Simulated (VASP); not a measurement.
Write the native input for VASP 6.6.1 that does the following.

```yaml
Task: single point
Functional: PBEsol
Potentials_or_basis: VASP PAW PBE potentials, release 64 (Mn_pv, Hg)
Cutoff: 520 eV
k_mesh: 12 × 12 × 12
Occupations: gaussian, width 0.1 eV
Spin: no spin polarisation
Dipole_correction: no
Further_INCAR_settings: ALGO = Normal; EDIFF = 1e-06; NBANDS = 20
```

The structure of MnHg lies in POSCAR:

```
MnHg
1.0
    3.3150000000      0.0000000000      0.0000000000
    0.0000000000      3.3150000000      0.0000000000
    0.0000000000      0.0000000000      3.3150000000
Mn Hg
1 1
Direct
    0.5000000000      0.5000000000      0.5000000000
    0.0000000000      0.0000000000      0.0000000000
```

The input as run:

INCAR

```
SYSTEM = MnHg
PREC = Accurate
ENCUT = 520
EDIFF = 1E-6
ISMEAR = 0
SIGMA = 0.1
LREAL = .False.
LASPH = .True.
NELM = 80
ALGO = Normal
ISIF = 2
LWAVE = .False.
LCHARG = .False.
GGA = PS
NBANDS = 20
```

KPOINTS

```
Automatic mesh
0
Gamma
  12 12 12
  0 0 0
```

Potentials or basis: VASP PAW PBE potentials, release 64 (Mn_pv, Hg).

Command:

```sh
$ cat potpaw_PBE.64/Mn_pv/POTCAR potpaw_PBE.64/Hg/POTCAR > POTCAR
$ mpirun -np 1 vasp_std > vasp.out
```

It gave:

```json
{"Pressure": "-20.1 GPa", "Band gap on the k mesh": "zero (an odd number of electrons rules out a gap without spin polarisation)"}
```

Caveat: the cell stands under tension; the PAW data sets were made with another functional, which shifts forces and pressure a little; spin-orbit coupling is left out, which moves the levels of the heavy elements; the run has no spin polarisation.

Wall time 58 s on 1 thread of Intel Xeon 8259CL, on a shared host, peak memory 0.2 GiB.
